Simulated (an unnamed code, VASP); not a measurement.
**Ge in VASP and in the unnamed code**

```
Ge
1.0
     3.02188    0.00000    0.00000
    -1.51094    2.61702    0.00000
     0.00000    0.00000    9.87748
Ge
4
Cartesian
  0.0000 0.0000 0.0000
  0.0000 0.0000 4.9387
  0.0000 1.7447 2.4694
  1.5109 0.8723 7.4081
```

Alike in both runs: task single point; functional PBE; k mesh 16 × 16 × 5; occupations fermi-dirac, width 0.1 eV; no spin polarisation.

```csv
,VASP,unnamed code
version,VASP 6.6.1,unnamed code
potentials or method,"VASP PAW PBE potentials, release 64 (Ge_d)","plane waves (420 eV) with PAW, scalar-relativistic"
plane-wave cutoff (eV),520,420
valence electrons in the cell,56,56
```

The unnamed code gave:

```
pressure (GPa)                                                : -0.1
traceless stress, the component that is largest in VASP (GPa) : 0.64
```

Question: Which values does VASP return?

Answer: Pressure (GPa): 0.7; traceless stress, the component that is largest in VASP (GPa): 0.64.
